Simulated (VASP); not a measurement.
# Sc (P6_3/mmc) in VASP: relaxation of cell and atoms with PBE

Aim: the relaxation of cell and atoms of Sc with PBE.

All numbers are computed with VASP 6.6.1; they aren't measurements. Logs are shortened: lines on timing, memory, paths and dates and some standing lists are left out, and cuts for length are marked.

### 1 The cell of the first run

Symmetry: P6_3/mmc, No. 194, hexagonal system. The conventional cell has a = 3.310 Å, b = 3.310 Å, c = 5.276 Å, α = 90.00°, β = 90.00°, γ = 120.00°. Sc (site symmetry -6m2) has 12 Sc at 3.26 to 3.31 Å within 4.3 Å.

### 2 Relaxation of cell and atoms, PBE

INCAR reads:

```
PREC = Accurate
ENCUT = 500
EDIFF = 1E-7
ISMEAR = 0
SIGMA = 0.05
LREAL = False
LASPH = True
NELM = 120
ALGO = Normal
ISIF = 3
LWAVE = False
LCHARG = False
GGA = PE
IBRION = 2
NSW = 80
EDIFFG = -0.03
GGA_COMPAT = False
NELMIN = 4
```

KPOINTS reads:

```
regular mesh
0
Gamma
  8 8 4
```

POSCAR reads:

```
Sc
1.0
    3.3100000000      0.0000000000      0.0000000000
   -1.6550000000      2.8665440865      0.0000000000
    0.0000000000      0.0000000000      5.2761400000
Sc
2
Direct
    0.3333333333      0.6666666667      0.7500000000
    0.6666666667      0.3333333333      0.2500000000
```

Potentials or basis: VASP PAW PBE potentials, release 64 (Sc_sv).

Command:

```bash
$ cat potpaw_PBE.64/Sc_sv/POTCAR > POTCAR
$ mpirun -np 1 vasp_std > vasp.out
```

OUTCAR:

```text
PREC = Accurate
   ENCUT = 500
   EDIFF = 1E-7
   ISMEAR = 0
   LREAL = False
   LASPH = True
   NELM = 120
   ISIF = 3
   GGA = PE
   IBRION = 2
   NSW = 80
   EDIFFG = -0.03
   NELMIN = 4

 ion  position               nearest neighbor table
   1  0.333  0.667  0.750-   2 3.26   2 3.26   2 3.26   2 3.26   2 3.26   2 3.26
   2  0.667  0.333  0.250-   1 3.26   1 3.26   1 3.26   1 3.26   1 3.26   1 3.26

  LATTYP: Found a hexagonal cell.
 ALAT       =     3.3100000000
 C/A-ratio  =     1.5940000000

  Lattice vectors:

 A1 = (   3.3100000000,   0.0000000000,   0.0000000000)
 A2 = (  -1.6550000000,   2.8665440865,   0.0000000000)
 A3 = (   0.0000000000,   0.0000000000,   5.2761400000)

Analysis of symmetry for initial positions (statically):
=====================================================================
 Subroutine PRICEL returns:
 Original cell was already a primitive cell.

 Routine SETGRP: Setting up the symmetry group for a
 hexagonal supercell.

 Subroutine GETGRP returns: Found 24 space group operations
 (whereof 12 operations were pure point group operations)
 out of a pool of 24 trial point group operations.

The static configuration has the point symmetry D_3d.
 The point group associated with its full space group is D_6h.

Analysis of symmetry for dynamics (positions and initial velocities):
=====================================================================
 Subroutine PRICEL returns:
 Original cell was already a primitive cell.

 Routine SETGRP: Setting up the symmetry group for a
 hexagonal supercell.

 Subroutine GETGRP returns: Found 24 space group operations
 (whereof 12 operations were pure point group operations)
 out of a pool of 24 trial point group operations.

The dynamic configuration has the point symmetry D_3d.
 The point group associated with its full space group is D_6h.

 Subroutine INISYM returns: Found 24 space group operations
 (whereof 12 operations are pure point group operations),
 and found     1 'primitive' translations

----------------------------------------------------------------------------------------

                                     Primitive cell

  volume of cell :      50.0614

  direct lattice vectors                    reciprocal lattice vectors
     3.310000000  0.000000000  0.000000000     0.302114804  0.174426063  0.000000000
    -1.655000000  2.866544086  0.000000000     0.000000000  0.348852126  0.000000000
     0.000000000  0.000000000  5.276140000     0.000000000  0.000000000  0.189532499

  length of vectors
     3.310000000  3.310000000  5.276140000     0.348852126  0.348852126  0.189532499

  position of ions in fractional coordinates (direct lattice)
     0.333333333  0.666666667  0.750000000
     0.666666667  0.333333333  0.250000000

  ion indices of the primitive-cell ions
   primitive index   ion index
                 1           1
                 2           2

----------------------------------------------------------------------------------------

 KPOINTS: regular mesh

Automatic generation of k-mesh.
 Grid dimensions read from file:
 generate k-points for:    8    8    4

 Generating k-lattice:

  Cartesian coordinates                     Fractional coordinates (reciprocal lattice)
     0.037764350  0.021803258  0.000000000     0.125000000 -0.000000000  0.000000000
     0.000000000  0.043606516  0.000000000     0.000000000  0.125000000  0.000000000
     0.000000000  0.000000000  0.047383125     0.000000000  0.000000000  0.250000000

  Length of vectors
     0.043606516  0.043606516  0.047383125

  Shift w.r.t. Gamma in fractional coordinates (k-lattice)
     0.000000000  0.000000000  0.000000000

 Subroutine IBZKPT returns following result:
 ===========================================

 Found     30 irreducible k-points:

 Following reciprocal coordinates:
            Coordinates               Weight
  0.000000  0.000000  0.000000      1.000000
  0.125000  0.000000  0.000000      6.000000
  0.250000  0.000000  0.000000      6.000000
  0.375000  0.000000  0.000000      6.000000
  0.500000  0.000000  0.000000      3.000000
  0.125000  0.125000  0.000000      6.000000
[... 16 lines left out ...]
  0.250000  0.000000  0.500000      6.000000
  0.375000  0.000000  0.500000      6.000000
 [... further k-points ...]
   k-points           NKPTS =     30   k-points in BZ     NKDIM =     30   number of bands    NBANDS=     15
   number of dos      NEDOS =    301   number of ions     NIONS =      2
   total plane-waves  NPLWV =  23040
   dimension x,y,z NGX =    24 NGY =   24 NGZ =   40
   dimension x,y,z NGXF=    48 NGYF=   48 NGZF=   80
   ions per type =               2
   NGX,Y,Z   is equivalent  to a cutoff of  12.05, 12.05, 12.60 a.u.
   NGXF,Y,Z  is equivalent  to a cutoff of  24.11, 24.11, 25.21 a.u.
 SYSTEM =  unknown system
   PREC   = accura    normal or accurate (medium, high low for compatibility)
   ISTART =      0    job   : 0-new  1-cont  2-samecut
   ICHARG =      2    charge: 1-file 2-atom 10-const
   ISPIN  =      1    spin polarized calculation?
   LNONCOLLINEAR =      F non collinear calculations
   LSORBIT =      F    spin-orbit coupling
   LASPH  =      T    aspherical Exc in radial PAW
   ENCUT  =  500.0 eV  36.75 Ry    6.06 a.u.   6.03  6.03  9.62*2*pi/ulx,y,z
   NELM   =    120;   NELMIN=  4; NELMDL= -5     # of ELM steps
   EDIFF  = 0.1E-06   stopping-criterion for ELM
   LREAL  =      F    real-space projection
   EDIFFG = -.3E-01   stopping-criterion for IOM
   NSW    =     80    number of steps for IOM
   IBRION =      2    ionic relax: 0-MD 1-quasi-New 2-CG
   NFREE  =      1    steps in history (QN), initial steepest desc. (CG)
   ISIF   =      3    stress and relaxation
   ISYM   =      2    0-nonsym 1-usesym 2-fastsym
   POTIM  = 0.5000    time-step for ionic-motion
   TEBEG  =    0.0;   TEEND  =   0.0 temperature during run
   PSTRESS=    0.0 pullay stress
   NELECT =      22.0000    total number of electrons
   NUPDOWN=      -1.0000    fix difference up-down
   EMIN   =  10.00;   EMAX   =-10.00  energy-range for DOS
   EFERMI =   0.00;   METHOD = LEGACY
   ISMEAR =     0;   SIGMA  =   0.05  broadening in eV -4-tet -1-fermi 0-gaus
   EFERMI_NEDOS =   21; number of points for ismear=-14 and -15
   IALGO  =     38    algorithm
   IMIX   =      4    mixing-type and parameters
     AMIX     =   0.40;   BMIX     =  1.00
     AMIX_MAG =   1.60;   BMIX_MAG =  1.00
  volume/ion in A,a.u.               =      25.03       168.92
  Fermi-wavevector in a.u.,A,eV,Ry     =   1.244652  2.352052 21.077596  1.549160
  Thomas-Fermi vector in A             =   2.378910
   LORBIT       =      0    0 simple, 1 ext, 2 COOP (PROOUT), +10 PAW based schemes
   GGA     = PE    functional components
   LHFCALC =     F    Hartree Fock is set to
   AEXX    =    0.0000 exact exchange contribution
   IVDW    =     0    specifies the selected vdW correction
   LEPSILON=     F    determine dielectric tensor
   LRPA    =     F    only Hartree local field effects (RPA)
 conjugate gradient relaxation of ions
 non-spin polarized calculation
 Gauss-broadening in eV      SIGMA  =   0.05
  energy-cutoff  :      500.00
  volume of cell :       50.06
 maximum number of plane-waves:      1286
   NGX = 13   NGY = 13   NGZ = 19

--------------------------------------- Ionic step        1  -------------------------------------------

 number of electron      22.0000007 magnetization

 Free energy of the ion-electron system (eV)
  ---------------------------------------------------
  ext. energy  EPLUGINS =         0.00000000
  ---------------------------------------------------
  free energy    TOTEN  =       -12.50390330 eV

  energy without entropy =      -12.50093637  energy(sigma->0) =      -12.50241984

------------------------ aborting loop because EDIFF is reached ----------------------------------------

  FORCE on cell =-STRESS in cart. coord.  units (eV):
  Direction    XX          YY          ZZ          XY          YZ          ZX
  --------------------------------------------------------------------------------------
  -------------------------------------------------------------------------------------
  Total       -0.0645500     -0.0645500     -0.6930950      0.0000000      0.0000000     -0.0000000
  in kB       -2.0658732     -2.0658732    -22.1819850      0.0000000      0.0000000     -0.0000000
  external PRESSURE =      -8.7712438 kB  Pullay stress =       0.0000000 kB
[... 93 lines left out ...]
  energy  without entropy=      -12.5071214336  energy(sigma->0) =      -12.50875625

--------------------------------------- Ionic step        4  -------------------------------------------

 number of electron      22.0000000 magnetization

 Free energy of the ion-electron system (eV)
  ---------------------------------------------------
  ext. energy  EPLUGINS =         0.00000000
  ---------------------------------------------------
  free energy    TOTEN  =       -12.51109210 eV

  energy without entropy =      -12.50753538  energy(sigma->0) =      -12.50931374

 E-fermi :   3.6978     XC(G=0):  -9.8837

 val. band max:        3.6970872613   @ k =   0.2500   0.1250   0.0000
 cond. band min:       3.7077270164   @ k =   0.1250   0.1250   0.2500
 fundamental gap:      0.0106397551
 Fermi energy:         3.6977929547

 k-point     1 :       0.0000    0.0000    0.0000
  band No.  band energies     occupation
      1     -45.7258      2.00000
      2     -45.6544      2.00000
      3     -24.5463      2.00000
      4     -24.2182      2.00000
      5     -24.2182      2.00000
      6     -24.1514      2.00000
      7     -24.1514      2.00000
      8     -24.1089      2.00000
      9      -1.4423      2.00000
     10       2.0528      2.00000
     11       4.3054      0.00000
     12       5.2765      0.00000
     13       5.2765      0.00000
     14       5.5437      0.00000
     15       5.7259      0.00000
[... 397 lines left out ...]
 k-point    24 :       0.3750    0.0000    0.5000
  band No.  band energies     occupation
      1     -45.6625      2.00000
      2     -45.6625      2.00000
      3     -24.4807      2.00000
      4     -24.4807      2.00000
      5     -24.2371      2.00000
      6     -24.2371      2.00000
      7     -24.2219      2.00000
      8     -24.2219      2.00000
      9       1.9244      2.00000
     10       1.9244      2.00000
     11       3.8273      0.00025
     12       3.8273      0.00025
     13       4.8667      0.00000
     14       4.8667      0.00000
     15       6.0228      0.00000

 [... further k-points ...]

------------------------ aborting loop because EDIFF is reached ----------------------------------------

  FORCE on cell =-STRESS in cart. coord.  units (eV):
  Direction    XX          YY          ZZ          XY          YZ          ZX
  --------------------------------------------------------------------------------------
  -------------------------------------------------------------------------------------
  Total        0.0179037      0.0179037     -0.0399387      0.0000000     -0.0000000      0.0000000
  in kB        0.5828711      0.5828711     -1.3002429      0.0000000     -0.0000000      0.0000000
  external PRESSURE =      -0.0448336 kB  Pullay stress =       0.0000000 kB
[... 17 lines left out ...]
  FREE ENERGIE OF THE ION-ELECTRON SYSTEM (eV)
  ---------------------------------------------------
  free  energy   TOTEN  =       -12.5110921007 eV

  energy  without entropy=      -12.5075353758  energy(sigma->0) =      -12.50931374

 reached required accuracy - stopping structural energy minimisation
```

It used 60 s of CPU time on 1 thread of Intel Xeon 8481C, with other jobs on the host.

Results:

| Quantity | Value |
| --- | --- |
| Free energy | -12.5111 eV |
| Relaxed volume | 24.61 Å³/atom |
| Relaxed cell | a = 3.316 Å, b = 3.316 Å, c = 5.167 Å, α = 90.00°, β = 90.00°, γ = 120.00° |
| Space group after relaxing (to 0.1 Å) | P6_3/mmc (No. 194) |
| Energy gained by relaxing | 3.6 meV/atom |
| Ionic steps | 4 |
| Pressure after relaxing | 0.0 GPa |
| Band gap on the k mesh | zero (bands 11 and 12 overlap by 1.49 eV) |

The path:
```
step  energy change (eV)  largest force (eV/Å)  pressure (GPa)  volume (Å³)
   1              0.0000                0.0000           -0.88        50.06
   2             -0.0064                0.0000            0.19        49.07
   3             -0.0065                0.0000            0.30        48.97
   4             -0.0072                0.0000            0.00        49.21
```

Final structure:
```cif
data_structure
_symmetry_space_group_name_H-M 'P 1'
_symmetry_Int_Tables_number 1
_cell_length_a 3.3163
_cell_length_b 3.3163
_cell_length_c 5.1669
_cell_angle_alpha 90.000
_cell_angle_beta 90.000
_cell_angle_gamma 120.000
_cell_volume 49.21
loop_
_atom_site_label
_atom_site_type_symbol
_atom_site_fract_x
_atom_site_fract_y
_atom_site_fract_z
_atom_site_occupancy
Sc1 Sc 0.33333 0.66667 0.75000 1
Sc2 Sc 0.66667 0.33333 0.25000 1
```
